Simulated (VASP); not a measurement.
# InGaAs2 (P4mm) in VASP: single point with PBE

Aim: the single point of InGaAs2 with PBE.

All numbers are computed with VASP 6.6.1; they aren't measurements. Logs are shortened: lines on timing, memory, paths and dates and some standing lists are left out, and cuts for length are marked.

**1. The cell of the first run**

The structure is tetragonal, space group P4mm (No. 99). Conventional cell: a = 5.623 Å, b = 5.623 Å, c = 3.396 Å, α = 90.00°, β = 90.00°, γ = 90.00°. In (site symmetry 4mm) has 8 As at 3.04 to 3.59 Å and 2 In at 3.40 Å within 4.0 Å. Ga (site symmetry 4mm) has 4 As at 2.92 Å and 2 Ga at 3.40 Å within 3.8 Å. Within 3.8 Å of As (site symmetry 2mm) lie 2 Ga at 2.92 Å and 4 In at 3.04 to 3.59 Å and 2 As at 3.40 Å.

**2. Single point, PBE**

INCAR

```
SYSTEM = InGaAs2
  ALGO = Normal
  EDIFF = 1E-6
  ENCUT = 520
  GGA = PE
  ISIF = 2
  ISMEAR = 0
  LASPH = .TRUE.
  LCHARG = .FALSE.
  LREAL = .FALSE.
  LWAVE = .FALSE.
  NBANDS = 26
  NELM = 80
  PREC = Accurate
  SIGMA = 0.1
```

KPOINTS

```
k-points
0
G
  4 4 6
  0 0 0
```

POSCAR

```
InGaAs2
1.0
    5.6230595100      0.0000000000      0.0000000000
    0.0000000000      5.6230595100      0.0000000000
    0.0000000000      0.0000000000      3.3955545700
In Ga As
1 1 2
Direct
    0.5000000000      0.5000000000      0.9594149900
    0.0000000000      0.0000000000      0.3837704900
    0.5000000000      0.0000000000      0.6174451700
    0.0000000000      0.5000000000      0.6174451700
```

Potentials or basis: VASP PAW PBE potentials, release 64 (In_d, Ga_d, As).

Command:

```console
cat potpaw_PBE.64/In_d/POTCAR potpaw_PBE.64/Ga_d/POTCAR potpaw_PBE.64/As/POTCAR > POTCAR
mpirun -np 1 vasp_std > vasp.out
```

OUTCAR:

```text
SYSTEM = InGaAs2
   EDIFF = 1E-6
   ENCUT = 520
   GGA = PE
   ISIF = 2
   ISMEAR = 0
   LASPH = .TRUE.
   LREAL = .FALSE.
   NELM = 80
   PREC = Accurate

 ion  position               nearest neighbor table
   1  0.500  0.500  0.959-   3 3.04   4 3.04   3 3.04   4 3.04
   2  0.000  0.000  0.384-
   3  0.500  0.000  0.617-   1 3.04   1 3.04
   4  0.000  0.500  0.617-   1 3.04   1 3.04

  LATTYP: Found a simple tetragonal cell.
 ALAT       =     5.6230595100
 C/A-ratio  =     0.6038624638

  Lattice vectors:

 A1 = (   5.6230595100,   0.0000000000,   0.0000000000)
 A2 = (   0.0000000000,   5.6230595100,   0.0000000000)
 A3 = (   0.0000000000,   0.0000000000,   3.3955545700)

Analysis of symmetry for initial positions (statically):
=====================================================================
 Subroutine PRICEL returns:
 Original cell was already a primitive cell.

 Routine SETGRP: Setting up the symmetry group for a
 simple tetragonal supercell.

 Subroutine GETGRP returns: Found  8 space group operations
 (whereof  8 operations were pure point group operations)
 out of a pool of 16 trial point group operations.

The static configuration has the point symmetry C_4v.

Analysis of symmetry for dynamics (positions and initial velocities):
=====================================================================
 Subroutine PRICEL returns:
 Original cell was already a primitive cell.

 Routine SETGRP: Setting up the symmetry group for a
 simple tetragonal supercell.

 Subroutine GETGRP returns: Found  8 space group operations
 (whereof  8 operations were pure point group operations)
 out of a pool of 16 trial point group operations.

The dynamic configuration has the point symmetry C_4v.

 Subroutine INISYM returns: Found  8 space group operations
 (whereof  8 operations are pure point group operations),
 and found     1 'primitive' translations

----------------------------------------------------------------------------------------

                                     Primitive cell

  volume of cell :     107.3634

  direct lattice vectors                    reciprocal lattice vectors
     5.623059510  0.000000000  0.000000000     0.177839128  0.000000000  0.000000000
     0.000000000  5.623059510  0.000000000     0.000000000  0.177839128  0.000000000
     0.000000000  0.000000000  3.395554570     0.000000000  0.000000000  0.294502703

  length of vectors
     5.623059510  5.623059510  3.395554570     0.177839128  0.177839128  0.294502703

[... 83 lines left out ...]
   EDIFF  = 0.1E-05   stopping-criterion for ELM
   LREAL  =      F    real-space projection
   EDIFFG = 0.1E-04   stopping-criterion for IOM
   NSW    =      0    number of steps for IOM
   IBRION =     -1    ionic relax: 0-MD 1-quasi-New 2-CG
   NFREE  =      0    steps in history (QN), initial steepest desc. (CG)
   ISIF   =      2    stress and relaxation
   ISYM   =      2    0-nonsym 1-usesym 2-fastsym
   POTIM  = 0.5000    time-step for ionic-motion
   TEBEG  =    0.0;   TEEND  =   0.0 temperature during run
   PSTRESS=    0.0 pullay stress
   NELECT =      36.0000    total number of electrons
   NUPDOWN=      -1.0000    fix difference up-down
   EMIN   =  10.00;   EMAX   =-10.00  energy-range for DOS
   EFERMI =   0.00;   METHOD = LEGACY
   ISMEAR =     0;   SIGMA  =   0.10  broadening in eV -4-tet -1-fermi 0-gaus
   EFERMI_NEDOS =   21; number of points for ismear=-14 and -15
   IALGO  =     38    algorithm
   IMIX   =      4    mixing-type and parameters
     AMIX     =   0.40;   BMIX     =  1.00
     AMIX_MAG =   1.60;   BMIX_MAG =  1.00
  volume/ion in A,a.u.               =      26.84       181.13
  Fermi-wavevector in a.u.,A,eV,Ry     =   1.137340  2.149261 17.599711  1.293542
  Thomas-Fermi vector in A             =   2.274045
   LORBIT       =      0    0 simple, 1 ext, 2 COOP (PROOUT), +10 PAW based schemes
   GGA     = PE    functional components
   LHFCALC =     F    Hartree Fock is set to
   AEXX    =    0.0000 exact exchange contribution
   IVDW    =     0    specifies the selected vdW correction
   LEPSILON=     F    determine dielectric tensor
   LRPA    =     F    only Hartree local field effects (RPA)
 non-spin polarized calculation
 Gauss-broadening in eV      SIGMA  =   0.10
  energy-cutoff  :      520.00
  volume of cell :      107.36
 maximum number of plane-waves:      2932
 NGX is ok and might be reduce to    42
   NGX = 21   NGY = 21   NGZ = 13

 number of electron      36.0000015 magnetization

 Free energy of the ion-electron system (eV)
  ---------------------------------------------------
  ext. energy  EPLUGINS =         0.00000000
  ---------------------------------------------------
  free energy    TOTEN  =       -13.56973354 eV

  energy without entropy =      -13.55092390  energy(sigma->0) =      -13.56032872

 E-fermi :   3.7973     XC(G=0):  -9.4481

 val. band max:        3.7905452049   @ k =   0.5000   0.2500   0.1667
 cond. band min:       3.8034381383   @ k =   0.5000   0.5000   0.0000
 fundamental gap:      0.0128929334
 Fermi energy:         3.7973187747

 k-point     1 :       0.0000    0.0000    0.0000
  band No.  band energies     occupation
      1     -10.8665      2.00000
      2     -10.8084      2.00000
      3     -10.7922      2.00000
      4     -10.7922      2.00000
      5     -10.7675      2.00000
      6     -10.6301      2.00000
[... 685 lines left out ...]
     25       9.2070      0.00000
     26       9.2070      0.00000

------------------------ aborting loop because EDIFF is reached ----------------------------------------

  FORCE on cell =-STRESS in cart. coord.  units (eV):
  Direction    XX          YY          ZZ          XY          YZ          ZX
  --------------------------------------------------------------------------------------
  -------------------------------------------------------------------------------------
  Total       -5.3572583     -5.3572583     -3.9336473      0.0000000      0.0000000      0.0000000
  in kB      -79.9460653    -79.9460653    -58.7015982      0.0000000      0.0000000      0.0000000
  external PRESSURE =     -72.8645763 kB  Pullay stress =       0.0000000 kB

 VOLUME and BASIS-vectors are now :
 -----------------------------------------------------------------------------
  energy-cutoff  :      520.00
  volume of cell :      107.36
      direct lattice vectors                 reciprocal lattice vectors
     5.623059510  0.000000000  0.000000000     0.177839128  0.000000000  0.000000000
     0.000000000  5.623059510  0.000000000     0.000000000  0.177839128  0.000000000
     0.000000000  0.000000000  3.395554570     0.000000000  0.000000000  0.294502703

 POSITION                                       TOTAL-FORCE (eV/Angst)
 -----------------------------------------------------------------------------------
      2.81153      2.81153      3.25775         0.000000      0.000000     -0.154652
      0.00000      0.00000      1.30311        -0.000000     -0.000000      0.288630
      2.81153      0.00000      2.09657        -0.000000     -0.000000     -0.066989
      0.00000      2.81153      2.09657        -0.000000     -0.000000     -0.066989
 -----------------------------------------------------------------------------------
    total drift:                                0.000000     -0.000000     -0.001035

  FREE ENERGIE OF THE ION-ELECTRON SYSTEM (eV)
  ---------------------------------------------------
  free  energy   TOTEN  =       -13.5697335423 eV

  energy  without entropy=      -13.5509239046  energy(sigma->0) =      -13.56032872
```

OSZICAR:

```text
N       E                     dE             d eps       ncg     rms          rms(c)
DAV:   1     0.260542205939E+03    0.26054E+03   -0.16540E+04  1250   0.169E+03
DAV:   2     0.160556222211E+02   -0.24449E+03   -0.23756E+03  1296   0.396E+02
DAV:   3    -0.125611810440E+02   -0.28617E+02   -0.28144E+02  1588   0.127E+02
DAV:   4    -0.136793211703E+02   -0.11181E+01   -0.11097E+01  1446   0.252E+01
DAV:   5    -0.137121203773E+02   -0.32799E-01   -0.32778E-01  1716   0.447E+00    0.293E+00
DAV:   6    -0.135795697146E+02    0.13255E+00   -0.25249E-01  1642   0.560E+00    0.162E+00
DAV:   7    -0.135708579652E+02    0.87117E-02   -0.64363E-02  1634   0.154E+00    0.505E-01
DAV:   8    -0.135696932860E+02    0.11647E-02   -0.74492E-03  1478   0.790E-01    0.131E-01
DAV:   9    -0.135697292902E+02   -0.36004E-04   -0.13262E-03  1556   0.328E-01    0.711E-02
DAV:  10    -0.135697292617E+02    0.28519E-07   -0.12327E-04  1398   0.108E-01    0.319E-02
DAV:  11    -0.135697339908E+02   -0.47291E-05   -0.24472E-05  1726   0.427E-02    0.602E-03
DAV:  12    -0.135697335423E+02    0.44855E-06   -0.17893E-06  1020   0.902E-03
   1 F= -.13569734E+02 E0= -.13560329E+02  d E =-.188096E-01
```

Run time: 58 s. Hardware: 1 thread of AMD EPYC 7R43 (Zen 3), shared host; peak memory 0.21 GiB.

What came out:

| Property | Result |
| --- | --- |
| Free energy | -13.5697 eV |
| Pressure | -7.3 GPa |
| Largest force | 0.289 eV/Å |
| Band gap on the k mesh | zero (band 18 reaches 5.49 eV, above the bottom of band 19 at 3.02 eV) |

Forces in eV/Å, atoms in the order of the input:
```
In   0.000  0.000 -0.155
Ga   0.000  0.000  0.289
As   0.000  0.000 -0.067
As   0.000  0.000 -0.067
```

Caveat: spin-orbit coupling is left out, which moves the levels of the heavy elements.
